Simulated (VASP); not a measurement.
# Fe (Im-3m) in VASP: notebook

Runs on Fe. Level: r2SCAN. Tasks: single point.

All numbers are computed with VASP 6.6.1; they aren't measurements. Logs are shortened: lines on timing, memory, paths and dates and some standing lists are left out, and cuts for length are marked.

### 1 The cell of the first run

It takes space group Im-3m (No. 229, cubic). The conventional cell has a = 2.871 Å, b = 2.871 Å, c = 2.871 Å, α = 90.00°, β = 90.00°, γ = 90.00°. Fe (site symmetry m-3m) has 14 Fe at 2.49 to 2.87 Å within 3.3 Å.

### 2 Single point, r2SCAN, collinear spin, ferromagnetic start

Contents of POSCAR:

```
Fe
1.0
   -1.4357100000      1.4357100000      1.4357100000
    1.4357100000     -1.4357100000      1.4357100000
    1.4357100000      1.4357100000     -1.4357100000
Fe
1
Direct
    0.0000000000      0.0000000000      0.0000000000
```

Contents of INCAR.step1:

```
PREC = Accurate
ENCUT = 660
ISMEAR = -1
SIGMA = 0.05
LREAL = False
LASPH = True
NELM = 200
ISPIN = 2
MAGMOM = 3.63
NUPDOWN = 3.63
LMAXMIX = 4
NBANDS = 14
GGA = PE
ALGO = Normal
EDIFF = 1E-5
LWAVE = True
LCHARG = False
GGA_COMPAT = False
```

Contents of INCAR.step2:

```
PREC = Accurate
ENCUT = 660
EDIFF = 1E-6
ISMEAR = -1
SIGMA = 0.05
LREAL = False
LASPH = True
NELM = 200
ALGO = Normal
ISIF = 2
LWAVE = False
LCHARG = False
ISPIN = 2
MAGMOM = 3.63
LORBIT = 11
NUPDOWN = 3.63
LMAXMIX = 4
METAGGA = R2SCAN
LMIXTAU = True
NBANDS = 14
ISTART = 1
GGA_COMPAT = False
```

Contents of KPOINTS:

```
regular mesh
0
Gamma
  12 12 12
```

Potentials or basis: VASP PAW PBE potentials, release 64 (Fe).

Started as:

```
$ cat potpaw_PBE.64/Fe/POTCAR > POTCAR
$ cp INCAR.step1 INCAR
$ mpirun -np 1 vasp_std > vasp.out
$ cp INCAR.step2 INCAR
$ mpirun -np 1 vasp_std > vasp.out
```

OUTCAR:

```text
PREC = Accurate
   ENCUT = 660
   EDIFF = 1E-6
   ISMEAR = -1
   LREAL = False
   LASPH = True
   NELM = 200
   ISIF = 2
   ISPIN = 2
   LORBIT = 11
   NUPDOWN = 3.63
   METAGGA = R2SCAN
   ISTART = 1

 ion  position               nearest neighbor table
   1  0.000  0.000  0.000-

  LATTYP: Found a body centered cubic cell.
 ALAT       =     2.8714200000

  Lattice vectors:

 A1 = (  -1.4357100000,   1.4357100000,   1.4357100000)
 A2 = (   1.4357100000,  -1.4357100000,   1.4357100000)
 A3 = (   1.4357100000,   1.4357100000,  -1.4357100000)

Analysis of symmetry for initial positions (statically):
=====================================================================
 Subroutine PRICEL returns:
 Original cell was already a primitive cell.

 Routine SETGRP: Setting up the symmetry group for a
 body centered cubic supercell.

 Subroutine GETGRP returns: Found 48 space group operations
 (whereof 48 operations were pure point group operations)
 out of a pool of 48 trial point group operations.

The static configuration has the point symmetry O_h .

Analysis of symmetry for dynamics (positions and initial velocities):
=====================================================================
 Subroutine PRICEL returns:
 Original cell was already a primitive cell.

 Routine SETGRP: Setting up the symmetry group for a
 body centered cubic supercell.

 Subroutine GETGRP returns: Found 48 space group operations
 (whereof 48 operations were pure point group operations)
 out of a pool of 48 trial point group operations.

The dynamic configuration has the point symmetry O_h .

Analysis of structural, dynamic, and magnetic symmetry:
=====================================================================
 Subroutine PRICEL returns:
 Original cell was already a primitive cell.

 Routine SETGRP: Setting up the symmetry group for a
 body centered cubic supercell.

 Subroutine GETGRP returns: Found 48 space group operations
 (whereof 48 operations were pure point group operations)
 out of a pool of 48 trial point group operations.

The overall configuration has the point symmetry O_h .

 Subroutine INISYM returns: Found 48 space group operations
 (whereof 48 operations are pure point group operations),
 and found     1 'primitive' translations

----------------------------------------------------------------------------------------

                                     Primitive cell

  volume of cell :      11.8375

  direct lattice vectors                    reciprocal lattice vectors
    -1.435710000  1.435710000  1.435710000     0.000000000  0.348259746  0.348259746
     1.435710000 -1.435710000  1.435710000     0.348259746  0.000000000  0.348259746
     1.435710000  1.435710000 -1.435710000     0.348259746  0.348259746  0.000000000

  length of vectors
     2.486722665  2.486722665  2.486722665     0.492513656  0.492513656  0.492513656

  position of ions in fractional coordinates (direct lattice)
     0.000000000  0.000000000  0.000000000

  ion indices of the primitive-cell ions
   primitive index   ion index
                 1           1

----------------------------------------------------------------------------------------

 KPOINTS: regular mesh

Automatic generation of k-mesh.
 Grid dimensions read from file:
 generate k-points for:   12   12   12

 Generating k-lattice:

  Cartesian coordinates                     Fractional coordinates (reciprocal lattice)
     0.000000000  0.029021646  0.029021646     0.083333333  0.000000000  0.000000000
     0.029021646  0.000000000  0.029021646     0.000000000  0.083333333  0.000000000
     0.029021646  0.029021646  0.000000000     0.000000000  0.000000000  0.083333333

  Length of vectors
     0.041042805  0.041042805  0.041042805

  Shift w.r.t. Gamma in fractional coordinates (k-lattice)
     0.000000000  0.000000000  0.000000000

 Subroutine IBZKPT returns following result:
 ===========================================

 Found     72 irreducible k-points:

 Following reciprocal coordinates:
            Coordinates               Weight
  0.000000  0.000000  0.000000      1.000000
  0.083333  0.000000  0.000000     12.000000
  0.166667  0.000000  0.000000     12.000000
  0.250000  0.000000  0.000000     12.000000
  0.333333  0.000000  0.000000     12.000000
  0.416667  0.000000  0.000000     12.000000
[... 16 lines left out ...]
  0.333333  0.083333  0.083333     24.000000
  0.416667  0.083333  0.083333     12.000000
 [... further k-points ...]
   k-points           NKPTS =     72   k-points in BZ     NKDIM =     72   number of bands    NBANDS=     14
   number of dos      NEDOS =    301   number of ions     NIONS =      1
   total plane-waves  NPLWV =  13824
   dimension x,y,z NGX =    24 NGY =   24 NGZ =   24
   dimension x,y,z NGXF=    48 NGYF=   48 NGZF=   48
   ions per type =               1
   NGX,Y,Z   is equivalent  to a cutoff of  16.04, 16.04, 16.04 a.u.
   NGXF,Y,Z  is equivalent  to a cutoff of  32.09, 32.09, 32.09 a.u.
 SYSTEM =  unknown system
   PREC   = accura    normal or accurate (medium, high low for compatibility)
   ISTART =      1    job   : 0-new  1-cont  2-samecut
   ICHARG =      0    charge: 1-file 2-atom 10-const
   ISPIN  =      2    spin polarized calculation?
   LNONCOLLINEAR =      F non collinear calculations
   LSORBIT =      F    spin-orbit coupling
   LASPH  =      T    aspherical Exc in radial PAW
   ENCUT  =  660.0 eV  48.51 Ry    6.96 a.u.   5.21  5.21  5.21*2*pi/ulx,y,z
   NELM   =    200;   NELMIN=  2; NELMDL=  0     # of ELM steps
   EDIFF  = 0.1E-05   stopping-criterion for ELM
   LREAL  =      F    real-space projection
   EDIFFG = 0.1E-04   stopping-criterion for IOM
   NSW    =      0    number of steps for IOM
   IBRION =     -1    ionic relax: 0-MD 1-quasi-New 2-CG
   NFREE  =      0    steps in history (QN), initial steepest desc. (CG)
   ISIF   =      2    stress and relaxation
   ISYM   =      2    0-nonsym 1-usesym 2-fastsym
   POTIM  = 0.5000    time-step for ionic-motion
   TEBEG  =    0.0;   TEEND  =   0.0 temperature during run
   PSTRESS=    0.0 pullay stress
   NELECT =       8.0000    total number of electrons
   NUPDOWN=       3.6300    fix difference up-down
   EMIN   =  10.00;   EMAX   =-10.00  energy-range for DOS
   EFERMI =   0.00;   METHOD = LEGACY
   ISMEAR =    -1;   SIGMA  =   0.05  broadening in eV -4-tet -1-fermi 0-gaus
   EFERMI_NEDOS =   21; number of points for ismear=-14 and -15
   IALGO  =     38    algorithm
   IMIX   =      4    mixing-type and parameters
     AMIX     =   0.40;   BMIX     =  1.00
     AMIX_MAG =   1.60;   BMIX_MAG =  1.00
  volume/ion in A,a.u.               =      11.84        79.88
  Fermi-wavevector in a.u.,A,eV,Ry     =   1.436652  2.714878 28.081984  2.063968
  Thomas-Fermi vector in A             =   2.555816
   LORBIT       =     11    0 simple, 1 ext, 2 COOP (PROOUT), +10 PAW based schemes
   METAGGA = R2SCAN    functional components
   LHFCALC =     F    Hartree Fock is set to
   AEXX    =    0.0000 exact exchange contribution
   IVDW    =     0    specifies the selected vdW correction
   LEPSILON=     F    determine dielectric tensor
   LRPA    =     F    only Hartree local field effects (RPA)
 spin polarized calculation
  energy-cutoff  :      660.00
  volume of cell :       11.84
 maximum number of plane-waves:       468
 NGX is ok and might be reduce to    24

 number of electron       7.9999999 magnetization       3.6299999

 Free energy of the ion-electron system (eV)
  ---------------------------------------------------
  ext. energy  EPLUGINS =         0.00000000
  ---------------------------------------------------
  free energy    TOTEN  =       -13.50581953 eV

  energy without entropy =      -13.49447282  energy(sigma->0) =      -13.50014617

 E-fermi :   5.3032     XC(G=0): -13.9749

 val. band max:        8.6083791780   @ k =  -0.3333   0.5000   0.1667
 cond. band min:       5.3117820951   @ k =  -0.2500   0.3333   0.0833
 fundamental gap:     -3.2965970830
 Fermi energy:         8.7832379859

 spin component 1

 k-point     1 :       0.0000    0.0000    0.0000
  band No.  band energies     occupation
      1      -3.5762      1.00000
      2       1.6885      1.00000
      3       1.6885      1.00000
      4       1.6885      1.00000
      5       3.0477      1.00000
      6       3.0477      1.00000
      7      30.5448      0.00000
      8      30.5448      0.00000
      9      30.5448      0.00000
     10      35.4641      0.00000
     11      35.4641      0.00000
     12      36.9643      0.00000
     13      36.9643      0.00000
     14      36.9643      0.00000
[... 375 lines left out ...]
 k-point    24 :       0.4167    0.0833    0.0833
  band No.  band energies     occupation
      1      -0.1463      1.00000
      2       0.6980      1.00000
      3       2.8891      1.00000
      4       3.0743      1.00000
      5       3.2057      1.00000
      6       7.2383      1.00000
      7      11.8312      0.00000
      8      20.8030      0.00000
      9      22.0267      0.00000
     10      31.7867      0.00000
     11      35.9191      0.00000
     12      40.5922      0.00000
     13      44.2809      0.00000
     14      46.0001      0.00000

 [... further k-points ...]

 spin component 2

 k-point     1 :       0.0000    0.0000    0.0000
  band No.  band energies     occupation
      1      -3.0866      1.00000
      2       6.2397      0.00000
      3       6.2397      0.00000
      4       6.2397      0.00000
      5       7.9729      0.00000
      6       7.9729      0.00000
      7      31.1169      0.00000
      8      31.1169      0.00000
      9      31.1169      0.00000
     10      36.7564      0.00000
     11      36.7564      0.00000
     12      39.7323      0.00000
     13      39.7323      0.00000
     14      39.7323      0.00000
[... 375 lines left out ...]
 k-point    24 :       0.4167    0.0833    0.0833
  band No.  band energies     occupation
      1       2.8232      1.00000
      2       4.7208      0.99999
      3       5.3914      0.14635
      4       8.0203      0.00000
      5       8.2725      0.00000
      6      10.2842      0.00000
      7      14.9174      0.00000
      8      22.1778      0.00000
      9      24.2899      0.00000
     10      33.2626      0.00000
     11      38.2320      0.00000
     12      42.1144      0.00000
     13      45.8609      0.00000
     14      48.8777      0.00000

 [... further k-points ...]

------------------------ aborting loop because EDIFF is reached ----------------------------------------

  FORCE on cell =-STRESS in cart. coord.  units (eV):
  Direction    XX          YY          ZZ          XY          YZ          ZX
  --------------------------------------------------------------------------------------
  -------------------------------------------------------------------------------------
  Total        2.3694166      2.3694166      2.3694166      0.0000000      0.0000000     -0.0000000
  in kB      320.6947409    320.6947409    320.6947409      0.0000000      0.0000000     -0.0000000
  external PRESSURE =     320.6947409 kB  Pullay stress =       0.0000000 kB

 VOLUME and BASIS-vectors are now :
 -----------------------------------------------------------------------------
  energy-cutoff  :      660.00
  volume of cell :       11.84
      direct lattice vectors                 reciprocal lattice vectors
    -1.435710000  1.435710000  1.435710000     0.000000000  0.348259746  0.348259746
     1.435710000 -1.435710000  1.435710000     0.348259746  0.000000000  0.348259746
     1.435710000  1.435710000 -1.435710000     0.348259746  0.348259746  0.000000000

 POSITION                                       TOTAL-FORCE (eV/Angst)
 -----------------------------------------------------------------------------------
      0.00000      0.00000      0.00000         0.000000      0.000000     -0.000000
 -----------------------------------------------------------------------------------
    total drift:                                0.000000      0.000000      0.000000

  FREE ENERGIE OF THE ION-ELECTRON SYSTEM (eV)
  ---------------------------------------------------
  free  energy   TOTEN  =       -13.5058195258 eV

  energy  without entropy=      -13.4944728212  energy(sigma->0) =      -13.50014617

 total charge

# of ion       s       p       d       tot
------------------------------------------
    1        0.520   0.656   5.988   7.164

 magnetization (x)

# of ion       s       p       d       tot
------------------------------------------
    1        0.041   0.101   3.419   3.561
```

Run time: 61 s. Hardware: 1 thread of Intel Xeon 8481C, shared host; peak memory 0.17 GiB.

Results:

| Quantity | Value |
| --- | --- |
| Free energy | -13.5058 eV |
| Pressure | 32.1 GPa |
| Net moment | 3.63 μB per cell |
| Site moments | Fe +3.56 μB |
| Valence electrons inside the program's atomic spheres | Fe 7.16 |

Caveat: the cell stands under pressure; the PAW data sets were made with another functional, which shifts forces and pressure a little; the total moment is fixed, so each spin has its own Fermi level and the state may be an excited one.

[end of part 1 of 2]
